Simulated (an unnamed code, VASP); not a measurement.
**One calculation of HfO2, two programs**

Contents of INCAR:

```
ALGO = Normal
EDIFF = 1E-7
ENCUT = 520
GGA = PE
ISIF = 2
ISMEAR = 0
LASPH = T
LCHARG = F
LREAL = F
LWAVE = F
NBANDS = 31
NELM = 80
PREC = Accurate
SIGMA = 0.05
```

File KPOINTS:

```
k-points
0
Gamma
  6 6 4
```

File POSCAR:

```
HfO2
1.0
    3.6043048131      0.0000000000      0.0000000000
    0.0000000000      3.6043048131      0.0000000000
    0.0000000000      0.0000000000      5.2639671549
Hf O
2 4
Direct
    0.5000000000      0.5000000000      0.4572565722
    0.0000000000      0.0000000000      0.0000000000
    0.0000000000      0.5000000000      0.6932521152
    0.5000000000      0.0000000000      0.8067478848
    0.5000000000      0.0000000000      0.3067478848
    0.0000000000      0.5000000000      0.1932521152
```

Input for the unnamed code:

```yaml
crystal:
  lattice:
    - [3.6043048131, 0.0, 0.0]
    - [0.0, 3.6043048131, 0.0]
    - [0.0, 0.0, 5.2639671549]
  atoms:
    - { symbol: Hf, position: [0.5, 0.5, 0.4572565722] }
    - { symbol: Hf, position: [0.0, 0.0, 0.0] }
    - { symbol: O, position: [0.0, 0.5, 0.6932521152] }
    - { symbol: O, position: [0.5, 0.0, 0.8067478848] }
    - { symbol: O, position: [0.5, 0.0, 0.3067478848] }
    - { symbol: O, position: [0.0, 0.5, 0.1932521152] }
basis:
  ecutwfc: 420
kpoints:
  mp_grid: { grid: [6, 6, 4] }
hamiltonian:
  xc: pbe
scf:
  occupations: { method: gaussian, width: 0.05 }
output:
  forces: true
  stress: true
  eigenvalues: true
```

Alike in both runs: task single point; functional PBE; k mesh 6 × 6 × 4; occupations gaussian, width 0.05 eV; no spin polarisation.

|  | VASP | unnamed code |
| --- | --- | --- |
| version | VASP 6.6.1 | unnamed code |
| potentials or method | VASP PAW PBE potentials, release 64 (Hf_pv, O) | scalar-relativistic, plane waves, PAW |
| plane-wave cutoff (eV) | 520 | 420 |
| valence electrons in the cell | 44 | 76 |

The unnamed code gave:

| Property | Result |
| --- | --- |
| gap on the k mesh at the Fermi level (eV) | 3.66 |
| least direct gap on the mesh (eV) | 3.74 |
| pressure (GPa) | 3.0 |
| traceless stress, the component that is largest in VASP (GPa) | 12.24 |
| rms of the force components (eV/Å) | 1.466 |

Q: What did VASP give for the same quantities?

A: gap on the k mesh at the Fermi level (eV): 3.62; least direct gap on the mesh (eV): 3.70; pressure (GPa): -0.1; traceless stress, the component that is largest in VASP (GPa): 12.11; rms of the force components (eV/Å): 1.453.

Atom by atom the forces differ by 0.029 eV/Å (rms over components). With one functional, cell and mesh, what is left measures potentials, basis and numerics. VASP's potentials hold 44 valence electrons a cell and the unnamed code's 76, so a difference there can come from the potentials and not from the codes.

Spin-orbit coupling is off throughout.

How long it took:

|  | unnamed code | VASP |
| --- | --- | --- |
| wall time | 5.2 s | not given |
| run on | 2 threads | 1 core |
| processor | Intel Xeon Platinum 8488C (Sapphire Rapids) | Intel Xeon 8259CL |
| launch command | `dft run input.yaml --threads 2 --pin off --max-ram 5120MiB --backend cpu --events-out ev --progress --plain --runs-dir out` | `mpirun -np 1 vasp_std > vasp.out` |

Each run was timed once on a host shared with other jobs, which can slow it. A run may also have computed things that aren't shown. The unnamed code was a development build. These times show the scale of the cost.
